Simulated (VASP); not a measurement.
# Ti2HC (R-3m) in VASP: further runs

The runs below take Ti2HC through single point, with PBEsol.

Everything below comes from runs of VASP 6.6.1. Logs are shortened: lines on timing, memory, paths and dates and some standing lists are left out, and cuts for length are marked.

### Step 1. The cell of the first run

Symmetry: R-3m, No. 166, trigonal system. The conventional cell has a = 3.108 Å, b = 3.108 Å, c = 14.653 Å, α = 90.00°, β = 90.00°, γ = 120.00°. Ti (site symmetry 3m) has 3 C at 2.05 Å and 3 H at 2.31 Å and 3 Ti at 2.67 Å within 2.7 Å. H (site symmetry -3m) has 6 Ti at 2.31 Å and 6 C at 3.03 Å and 6 H at 3.11 Å within 3.2 Å. C (site symmetry -3m) has 6 Ti at 2.05 Å within 2.7 Å.

### Step 2. Single point, PBEsol (strained and its atoms moved)

Input file INCAR:

```
SYSTEM = Ti2HC
ALGO = Normal ; EDIFF = 1E-7
ENCUT = 520 ; GGA = PS
ISIF = 2 ; ISMEAR = 0
LASPH = .TRUE. ; LCHARG = .FALSE.
LREAL = .FALSE. ; LWAVE = .FALSE.
NBANDS = 22 ; NELM = 100
PREC = Accurate ; SIGMA = 0.1
```

Input file KPOINTS:

```
k-points
0
G
  15 15 15
  0 0 0
```

Input file POSCAR:

```
Ti2HC
1.0
    1.5539774163      0.8971892796      4.8844486732
   -1.5539774163      0.8971892796      4.8844486732
    0.0000000000     -1.7943785592      4.8844486732
Ti H C
2 1 1
Direct
    0.7658854637      0.7658854637      0.7658854637
    0.2341145363      0.2341145363      0.2341145363
    0.0000000000      0.0000000000      0.0000000000
    0.5000000000      0.5000000000      0.5000000000
```

Potentials or basis: VASP PAW PBE potentials, release 64 (Ti_sv, H, C).

Launch:

```console
$ cat potpaw_PBE.64/Ti_sv/POTCAR potpaw_PBE.64/H/POTCAR potpaw_PBE.64/C/POTCAR > POTCAR
$ mpirun -np 1 vasp_std > vasp.out
```

OUTCAR:

```text
SYSTEM = Ti2HC
   EDIFF = 1E-7
   ENCUT = 520
   GGA = PS
   ISIF = 2
   ISMEAR = 0
   LASPH = .TRUE.
   LREAL = .FALSE.
   NELM = 100
   PREC = Accurate

 ion  position               nearest neighbor table
   1  0.766  0.766  0.766-   4 2.05   4 2.05   4 2.05   2 2.67   2 2.67   2 2.67
   2  0.234  0.234  0.234-   4 2.05   4 2.05   4 2.05   1 2.67   1 2.67   1 2.67
   3  0.000  0.000  0.000-
   4  0.500  0.500  0.500-   2 2.05   1 2.05   2 2.05   2 2.05   1 2.05   1 2.05

  LATTYP: Found a trigonal (rhomboedric) cell.
 ALAT       =     5.2036173240
 COS(alpha) =     0.8216353854

  Lattice vectors:

 A1 = (   1.5539774163,   0.8971892796,   4.8844486732)
 A2 = (  -1.5539774163,   0.8971892796,   4.8844486732)
 A3 = (   0.0000000000,  -1.7943785592,   4.8844486732)

Analysis of symmetry for initial positions (statically):
=====================================================================
 Subroutine PRICEL returns:
 Original cell was already a primitive cell.

 Routine SETGRP: Setting up the symmetry group for a
 trigonal (rhombohedral) supercell.

 Subroutine GETGRP returns: Found 12 space group operations
 (whereof 12 operations were pure point group operations)
 out of a pool of 12 trial point group operations.

The static configuration has the point symmetry D_3d.

Analysis of symmetry for dynamics (positions and initial velocities):
=====================================================================
 Subroutine PRICEL returns:
 Original cell was already a primitive cell.

 Routine SETGRP: Setting up the symmetry group for a
 trigonal (rhombohedral) supercell.

 Subroutine GETGRP returns: Found 12 space group operations
 (whereof 12 operations were pure point group operations)
 out of a pool of 12 trial point group operations.

The dynamic configuration has the point symmetry D_3d.

 Subroutine INISYM returns: Found 12 space group operations
 (whereof 12 operations are pure point group operations),
 and found     1 'primitive' translations

----------------------------------------------------------------------------------------

                                     Primitive cell

  volume of cell :      40.8597

  direct lattice vectors                    reciprocal lattice vectors
     1.553977416  0.897189280  4.884448673     0.321754998  0.185765335  0.068243799
    -1.553977416  0.897189280  4.884448673    -0.321754998  0.185765335  0.068243799
     0.000000000 -1.794378559  4.884448673     0.000000000 -0.371530669  0.068243799

  length of vectors
     5.203617324  5.203617324  5.203617324     0.377746283  0.377746283  0.377746283

  position of ions in fractional coordinates (direct lattice)
     0.765885464  0.765885464  0.765885464
     0.234114536  0.234114536  0.234114536
     0.000000000  0.000000000  0.000000000
     0.500000000  0.500000000  0.500000000

  ion indices of the primitive-cell ions
   primitive index   ion index
                 1           1
                 2           2
                 3           3
                 4           4

----------------------------------------------------------------------------------------

 KPOINTS: k-points

Automatic generation of k-mesh.
 Grid dimensions read from file:
 generate k-points for:   15   15   15

 Generating k-lattice:

  Cartesian coordinates                     Fractional coordinates (reciprocal lattice)
     0.021450333  0.012384356  0.004549587     0.066666667  0.000000000  0.000000000
    -0.021450333  0.012384356  0.004549587     0.000000000  0.066666667  0.000000000
     0.000000000 -0.024768711  0.004549587     0.000000000  0.000000000  0.066666667

  Length of vectors
     0.025183086  0.025183086  0.025183086

  Shift w.r.t. Gamma in fractional coordinates (k-lattice)
     0.000000000  0.000000000  0.000000000

 Subroutine IBZKPT returns following result:
 ===========================================

 Found    344 irreducible k-points:

 Following reciprocal coordinates:
            Coordinates               Weight
  0.000000  0.000000  0.000000      1.000000
  0.066667 -0.000000  0.000000      6.000000
  0.133333  0.000000 -0.000000      6.000000
  0.200000  0.000000 -0.000000      6.000000
  0.266667  0.000000 -0.000000      6.000000
  0.333333  0.000000 -0.000000      6.000000
[... 16 lines left out ...]
  0.133333  0.133333 -0.000000      6.000000
  0.200000  0.133333 -0.000000     12.000000
 [... further k-points ...]
   k-points           NKPTS =    344   k-points in BZ     NKDIM =    344   number of bands    NBANDS=     22
   number of dos      NEDOS =    301   number of ions     NIONS =      4
   total plane-waves  NPLWV =  64000
   dimension x,y,z NGX =    40 NGY =   40 NGZ =   40
   dimension x,y,z NGXF=    80 NGYF=   80 NGZF=   80
   ions per type =               2   1   1
   NGX,Y,Z   is equivalent  to a cutoff of  12.78, 12.78, 12.78 a.u.
   NGXF,Y,Z  is equivalent  to a cutoff of  25.56, 25.56, 25.56 a.u.
 SYSTEM =  Ti2HC
   PREC   = accura    normal or accurate (medium, high low for compatibility)
   ISTART =      0    job   : 0-new  1-cont  2-samecut
   ICHARG =      2    charge: 1-file 2-atom 10-const
   ISPIN  =      1    spin polarized calculation?
   LNONCOLLINEAR =      F non collinear calculations
   LSORBIT =      F    spin-orbit coupling
   LASPH  =      T    aspherical Exc in radial PAW
   ENCUT  =  520.0 eV  38.22 Ry    6.18 a.u.   9.68  9.68  9.68*2*pi/ulx,y,z
   NELM   =    100;   NELMIN=  2; NELMDL= -5     # of ELM steps
   EDIFF  = 0.1E-06   stopping-criterion for ELM
   LREAL  =      F    real-space projection
   EDIFFG = 0.1E-05   stopping-criterion for IOM
   NSW    =      0    number of steps for IOM
   IBRION =     -1    ionic relax: 0-MD 1-quasi-New 2-CG
   NFREE  =      0    steps in history (QN), initial steepest desc. (CG)
   ISIF   =      2    stress and relaxation
   ISYM   =      2    0-nonsym 1-usesym 2-fastsym
   POTIM  = 0.5000    time-step for ionic-motion
   TEBEG  =    0.0;   TEEND  =   0.0 temperature during run
   PSTRESS=    0.0 pullay stress
   NELECT =      29.0000    total number of electrons
   NUPDOWN=      -1.0000    fix difference up-down
   EMIN   =  10.00;   EMAX   =-10.00  energy-range for DOS
   EFERMI =   0.00;   METHOD = LEGACY
   ISMEAR =     0;   SIGMA  =   0.10  broadening in eV -4-tet -1-fermi 0-gaus
   EFERMI_NEDOS =   21; number of points for ismear=-14 and -15
   IALGO  =     38    algorithm
   IMIX   =      4    mixing-type and parameters
     AMIX     =   0.40;   BMIX     =  1.00
     AMIX_MAG =   1.60;   BMIX_MAG =  1.00
  volume/ion in A,a.u.               =      10.21        68.93
  Fermi-wavevector in a.u.,A,eV,Ry     =   1.460301  2.759568 29.014128  2.132478
  Thomas-Fermi vector in A             =   2.576766
   LORBIT       =      0    0 simple, 1 ext, 2 COOP (PROOUT), +10 PAW based schemes
   GGA     = PS    functional components
   LHFCALC =     F    Hartree Fock is set to
   AEXX    =    0.0000 exact exchange contribution
   IVDW    =     0    specifies the selected vdW correction
   LEPSILON=     F    determine dielectric tensor
   LRPA    =     F    only Hartree local field effects (RPA)
 non-spin polarized calculation
 Gauss-broadening in eV      SIGMA  =   0.10
  energy-cutoff  :      520.00
  volume of cell :       40.86
 maximum number of plane-waves:      1113
   NGX = 19   NGY = 19   NGZ = 19

 number of electron      29.0000001 magnetization

 Free energy of the ion-electron system (eV)
  ---------------------------------------------------
  ext. energy  EPLUGINS =         0.00000000
  ---------------------------------------------------
  free energy    TOTEN  =       -32.29781272 eV

  energy without entropy =      -32.28861352  energy(sigma->0) =      -32.29321312

 E-fermi :   8.4877     XC(G=0): -12.0163

 val. band max:        8.4864252549   @ k =  -0.2667   0.0667   0.0000
 cond. band min:       8.4881228876   @ k =  -0.2000  -0.4000   0.1333
 fundamental gap:      0.0016976326
 Fermi energy:         8.4877221324

 k-point     1 :       0.0000    0.0000    0.0000
  band No.  band energies     occupation
      1     -48.0221      2.00000
      2     -47.8343      2.00000
      3     -24.7892      2.00000
      4     -24.2182      2.00000
      5     -24.2182      2.00000
      6     -24.0685      2.00000
[... 14 lines left out ...]
     21      12.6581      0.00000
     22      15.3749      0.00000

 k-point     2 :       0.0667   -0.0000    0.0000
  band No.  band energies     occupation
      1     -48.0184      2.00000
      2     -47.8343      2.00000
      3     -24.7836      2.00000
      4     -24.2438      2.00000
      5     -24.2254      2.00000
      6     -24.0786      2.00000
[... 14 lines left out ...]
     21      12.7361      0.00000
     22      15.2661      0.00000

 k-point     3 :       0.1333    0.0000   -0.0000
  band No.  band energies     occupation
      1     -48.0077      2.00000
      2     -47.8345      2.00000
      3     -24.7679      2.00000
      4     -24.3071      2.00000
      5     -24.2448      2.00000
      6     -24.1116      2.00000
[... 14 lines left out ...]
     21      12.8887      0.00000
     22      14.9780      0.00000

 k-point     4 :       0.2000    0.0000   -0.0000
  band No.  band energies     occupation
      1     -47.9913      2.00000
      2     -47.8355      2.00000
      3     -24.7462      2.00000
      4     -24.3895      2.00000
      5     -24.2717      2.00000
      6     -24.1559      2.00000
[... 14 lines left out ...]
     21      13.0067      0.00000
     22      14.6248      0.00000

 k-point     5 :       0.2667    0.0000   -0.0000
  band No.  band energies     occupation
      1     -47.9710      2.00000
      2     -47.8381      2.00000
      3     -24.7244      2.00000
      4     -24.4768      2.00000
      5     -24.3008      2.00000
      6     -24.1980      2.00000
[... 417 lines left out ...]
 k-point    22 :      -0.0667    0.0667    0.0000
  band No.  band energies     occupation
      1     -48.0113      2.00000
      2     -47.8342      2.00000
      3     -24.7739      2.00000
      4     -24.2849      2.00000
      5     -24.2431      2.00000
      6     -24.0969      2.00000
[... 14 lines left out ...]
     21      12.8488      0.00000
     22      15.0686      0.00000

 k-point    23 :       0.1333    0.1333   -0.0000
  band No.  band energies     occupation
      1     -48.0074      2.00000
      2     -47.8349      2.00000
      3     -24.7653      2.00000
      4     -24.3086      2.00000
      5     -24.2475      2.00000
      6     -24.1101      2.00000
[... 14 lines left out ...]
     21      12.8676      0.00000
     22      14.8278      0.00000

 k-point    24 :       0.2000    0.1333   -0.0000
  band No.  band energies     occupation
      1     -47.9972      2.00000
      2     -47.8355      2.00000
      3     -24.7514      2.00000
      4     -24.3569      2.00000
      5     -24.2759      2.00000
      6     -24.1269      2.00000
[... 14 lines left out ...]
     21      12.9546      0.00000
     22      14.6605      0.00000

 [... further k-points ...]
[... 5 lines left out ...]
  --------------------------------------------------------------------------------------
  -------------------------------------------------------------------------------------
  Total        1.0894238      1.0894238      1.7692114      0.0000000      0.0000000      0.0000000
  in kB       42.7180921     42.7180921     69.3736785      0.0000000      0.0000000      0.0000000
  external PRESSURE =      51.6032875 kB  Pullay stress =       0.0000000 kB

 VOLUME and BASIS-vectors are now :
 -----------------------------------------------------------------------------
  energy-cutoff  :      520.00
  volume of cell :       40.86
      direct lattice vectors                 reciprocal lattice vectors
     1.553977416  0.897189280  4.884448673     0.321754998  0.185765335  0.068243799
    -1.553977416  0.897189280  4.884448673    -0.321754998  0.185765335  0.068243799
     0.000000000 -1.794378559  4.884448673     0.000000000 -0.371530669  0.068243799

 POSITION                                       TOTAL-FORCE (eV/Angst)
 -----------------------------------------------------------------------------------
      0.00000      0.00000     11.22278         0.000000      0.000000     -3.049196
      0.00000      0.00000      3.43056         0.000000     -0.000000      3.049196
      0.00000      0.00000      0.00000         0.000000     -0.000000     -0.000000
      0.00000      0.00000      7.32667         0.000000     -0.000000     -0.000000
 -----------------------------------------------------------------------------------
    total drift:                               -0.000000      0.000000     -0.000000

  FREE ENERGIE OF THE ION-ELECTRON SYSTEM (eV)
  ---------------------------------------------------
  free  energy   TOTEN  =       -32.2978127176 eV

  energy  without entropy=      -32.2886135204  energy(sigma->0) =      -32.29321312
```

Run time: 5.6 min. Hardware: 1 thread of Intel Xeon 6975P-C (Granite Rapids), shared host; peak memory 0.45 GiB.

Results:

* Free energy: -32.2978 eV
* Pressure: 5.2 GPa
* Largest force: 3.049 eV/Å
* Band gap on the k mesh: zero (an odd number of electrons rules out a gap without spin polarisation)

Forces in eV/Å, atoms in the order of the input:
```
Ti   0.000  0.000 -3.049
Ti   0.000  0.000  3.049
H    0.000  0.000  0.000
C    0.000  0.000  0.000
```

Stress tensor (GPa, compression positive):
```
4.27 0.00 0.00
0.00 4.27 0.00
0.00 0.00 6.94
```

Caveat: the cell differs from its parent crystal (strained and its atoms moved); the cell stands under pressure; the PAW data sets were made with another functional, which shifts forces and pressure a little; an odd number of electrons without spin polarisation forces a metal; a magnetic or distorted state may lie lower.

(Part 1 of 2 ends here.)
